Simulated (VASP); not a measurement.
# Au (Fm-3m) in VASP: notebook, part 2 of 2

VASP 6.6.1. Earlier steps stand in the parts before.

## (3) Relaxation of cell and atoms, PBE

This run uses another cell than the first one, of 18.07 Å³/atom.

File INCAR:

```
SYSTEM = Au
PREC     = Accurate       ! precision mode
ENCUT    = 500            ! plane-wave cutoff, eV
EDIFF    = 1E-7           ! SCF threshold, eV
ISMEAR   = 0              ! smearing method
SIGMA    = 0.1            ! smearing width, eV
LREAL    = .FALSE.        ! projectors in reciprocal space
LASPH    = .TRUE.         ! aspherical terms in the spheres
NELM     = 120            ! most SCF steps
ALGO     = Normal         ! electronic algorithm
ISIF     = 3              ! what is computed and relaxed
LWAVE    = .FALSE.        ! write WAVECAR
LCHARG   = .FALSE.        ! write CHGCAR
GGA      = PE             ! functional
IBRION   = 2              ! ionic algorithm
NSW      = 100            ! ionic steps
EDIFFG   = -0.002         ! ionic threshold
GGA_COMPAT= .FALSE.      
NELMIN   = 4
```

File KPOINTS:

```
Automatic mesh
0
G
  18 18 18
  0 0 0
```

File POSCAR:

```
Au
1.0
    0.0000000000      2.0827552407      2.0827552407
    2.0827552407      0.0000000000      2.0827552407
    2.0827552407      2.0827552407      0.0000000000
Au
1
Direct
    0.0000000000      0.0000000000      0.0000000000
```

Potentials or basis: VASP PAW PBE potentials, release 64 (Au).

The run is started by

```sh
$ cat potpaw_PBE.64/Au/POTCAR > POTCAR
$ mpirun -np 1 vasp_std > vasp.out
```

OUTCAR:

```text
SYSTEM = Au
   PREC = Accurate
   ENCUT = 500
   EDIFF = 1E-7
   ISMEAR = 0
   LREAL = .FALSE.
   LASPH = .TRUE.
   NELM = 120
   ISIF = 3
   GGA = PE
   IBRION = 2
   NSW = 100
   EDIFFG = -0.002
   NELMIN = 4

 ion  position               nearest neighbor table
   1  0.000  0.000  0.000-

  LATTYP: Found a face centered cubic cell.
 ALAT       =     4.1655104814

  Lattice vectors:

 A1 = (   0.0000000000,   2.0827552407,   2.0827552407)
 A2 = (   2.0827552407,   0.0000000000,   2.0827552407)
 A3 = (   2.0827552407,   2.0827552407,   0.0000000000)

Analysis of symmetry for initial positions (statically):
=====================================================================
 Subroutine PRICEL returns:
 Original cell was already a primitive cell.

 Routine SETGRP: Setting up the symmetry group for a
 face centered cubic supercell.

 Subroutine GETGRP returns: Found 48 space group operations
 (whereof 48 operations were pure point group operations)
 out of a pool of 48 trial point group operations.

The static configuration has the point symmetry O_h .

Analysis of symmetry for dynamics (positions and initial velocities):
=====================================================================
 Subroutine PRICEL returns:
 Original cell was already a primitive cell.

 Routine SETGRP: Setting up the symmetry group for a
 face centered cubic supercell.

 Subroutine GETGRP returns: Found 48 space group operations
 (whereof 48 operations were pure point group operations)
 out of a pool of 48 trial point group operations.

The dynamic configuration has the point symmetry O_h .

 Subroutine INISYM returns: Found 48 space group operations
 (whereof 48 operations are pure point group operations),
 and found     1 'primitive' translations

----------------------------------------------------------------------------------------

                                     Primitive cell
[... 127 lines left out ...]
   NGX = 11   NGY = 11   NGZ = 11

--------------------------------------- Ionic step        1  -------------------------------------------

 number of electron      11.0000001 magnetization

 Free energy of the ion-electron system (eV)
  ---------------------------------------------------
  ext. energy  EPLUGINS =         0.00000000
  ---------------------------------------------------
  free energy    TOTEN  =        -3.22208495 eV

  energy without entropy =       -3.22082668  energy(sigma->0) =       -3.22145582

------------------------ aborting loop because EDIFF is reached ----------------------------------------

  FORCE on cell =-STRESS in cart. coord.  units (eV):
  Direction    XX          YY          ZZ          XY          YZ          ZX
  --------------------------------------------------------------------------------------
  -------------------------------------------------------------------------------------
  Total       -0.1112137     -0.1112137     -0.1112137      0.0000000      0.0000000      0.0000000
  in kB       -9.8610751     -9.8610751     -9.8610751      0.0000000      0.0000000      0.0000000
  external PRESSURE =      -9.8610751 kB  Pullay stress =       0.0000000 kB
[... 57 lines left out ...]
--------------------------------------- Ionic step        3  -------------------------------------------

 number of electron      11.0000002 magnetization

 Free energy of the ion-electron system (eV)
  ---------------------------------------------------
  ext. energy  EPLUGINS =         0.00000000
  ---------------------------------------------------
  free energy    TOTEN  =        -3.22248873 eV

  energy without entropy =       -3.22121948  energy(sigma->0) =       -3.22185411

 E-fermi :   8.5939     XC(G=0): -12.4108

 val. band max:        8.5790793706   @ k =   0.5000   0.2778   0.1111
 cond. band min:       8.6219864792   @ k =   0.5000   0.1667   0.0556
 fundamental gap:      0.0429071086
 Fermi energy:         8.5938900860

 k-point     1 :       0.0000    0.0000    0.0000
  band No.  band energies     occupation
      1      -0.6834      2.00000
      2       4.2156      2.00000
      3       4.2156      2.00000
      4       4.2156      2.00000
      5       5.5984      2.00000
      6       5.5984      2.00000
      7      23.2210      0.00000
      8      26.9246      0.00000
      9      26.9246      0.00000
[... 265 lines left out ...]
 k-point    24 :      -0.2222    0.0556    0.0000
  band No.  band energies     occupation
      1       1.0400      2.00000
      2       3.9852      2.00000
      3       4.4991      2.00000
      4       4.5315      2.00000
      5       5.5187      2.00000
      6       5.9582      2.00000
      7      19.8867      0.00000
      8      24.1369      0.00000
      9      26.6769      0.00000

 [... further k-points ...]

------------------------ aborting loop because EDIFF is reached ----------------------------------------

  FORCE on cell =-STRESS in cart. coord.  units (eV):
  Direction    XX          YY          ZZ          XY          YZ          ZX
  --------------------------------------------------------------------------------------
  -------------------------------------------------------------------------------------
  Total        0.0012324      0.0012324      0.0012324      0.0000000     -0.0000000     -0.0000000
  in kB        0.1100594      0.1100594      0.1100594      0.0000000     -0.0000000     -0.0000000
  external PRESSURE =       0.1100594 kB  Pullay stress =       0.0000000 kB
[... 16 lines left out ...]
  FREE ENERGIE OF THE ION-ELECTRON SYSTEM (eV)
  ---------------------------------------------------
  free  energy   TOTEN  =        -3.2224887334 eV

  energy  without entropy=       -3.2212194793  energy(sigma->0) =       -3.22185411

 reached required accuracy - stopping structural energy minimisation
```

OSZICAR:

```text
N       E                     dE             d eps       ncg     rms          rms(c)
DAV:   1     0.416169294898E+02    0.41617E+02   -0.56936E+03  3870   0.105E+03
[... 21 lines left out ...]
       N       E                     dE             d eps       ncg     rms          rms(c)
DAV:   1    -0.323255513344E+01   -0.10709E-01   -0.21008E-01  3584   0.512E+00    0.607E-01
DAV:   2    -0.322290163589E+01    0.96535E-02   -0.33251E-02  3545   0.176E+00    0.245E-01
DAV:   3    -0.322249430745E+01    0.40733E-03   -0.19337E-03  3618   0.402E-01    0.185E-01
DAV:   4    -0.322248848945E+01    0.58180E-05   -0.67295E-05  3725   0.728E-02    0.395E-03
DAV:   5    -0.322248873668E+01   -0.24723E-06   -0.17900E-06  3912   0.118E-02    0.114E-03
DAV:   6    -0.322248873338E+01    0.33061E-08   -0.10974E-07  3689   0.360E-03
   3 F= -.32224887E+01 E0= -.32218541E+01  d E =-.403784E-03
```

CONTCAR:

```text
Au
   1.00000000000000
     0.0000000000000000    2.0777691511614957    2.0777691511614957
     2.0777691511614957    0.0000000000000000    2.0777691511614957
     2.0777691511614957    2.0777691511614957    0.0000000000000000
  Au
     1
Direct
     0.0000000000000000    0.0000000000000000    0.0000000000000000

  0.00000000E+00  0.00000000E+00  0.00000000E+00
```

Run time: 36 s. Hardware: 1 thread of Intel Xeon 8481C, shared host; peak memory 0.17 GiB.

Results:

```yaml
Free_energy: -3.2225 eV
Relaxed_volume: 17.94 Å³/atom
Relaxed_cell: a = 2.938 Å, b = 2.938 Å, c = 2.938 Å, α = 60.00°, β = 60.00°, γ = 60.00°
Space_group_after_relaxing_to_0.1_Å: Fm-3m (No. 225)
Energy_gained_by_relaxing: 0.4 meV/atom
Ionic_steps: 3
Pressure_after_relaxing: 0.0 GPa
Band_gap_on_the_k_mesh: zero (an odd number of electrons rules out a gap without spin polarisation)
```

Step by step:
```tsv
step	energy change (eV)	largest force (eV/Å)	pressure (GPa)	volume (Å³)
1	0.0000	0.0000	-0.99	18.07
2	0.0002	0.0000	1.31	17.78
3	-0.0004	0.0000	0.01	17.94
```

Final structure:
```
Au
1.0
     0.00000    2.07777    2.07777
     2.07777    0.00000    2.07777
     2.07777    2.07777    0.00000
Au
1
Direct
  0.00000 0.00000 0.00000
```

Levels at points of the mesh, in eV from the Fermi level:
| k point | band 2 | band 3 | band 4 | band 5 | band 6 | band 7 | band 8 | band 9 |
| --- | --- | --- | --- | --- | --- | --- | --- | --- |
| (0.00, 0.00, 0.00) | -4.38 | -4.38 | -4.38 | -3.00 | -3.00 | 14.63 | 18.33 | 18.33 |
| (0.50, 0.00, 0.00) | -4.41 | -4.41 | -1.90 | -1.90 | -0.67 | 2.85 | 14.07 | 16.79 |
| (0.50, 0.50, 0.00) | -6.27 | -1.94 | -1.61 | -1.61 | 1.21 | 5.41 | 9.91 | 9.91 |

Caveat: spin-orbit coupling is left out, which moves the levels of the heavy elements.

The gap in the log of VASP goes by the Fermi energy; the results here count the filled bands.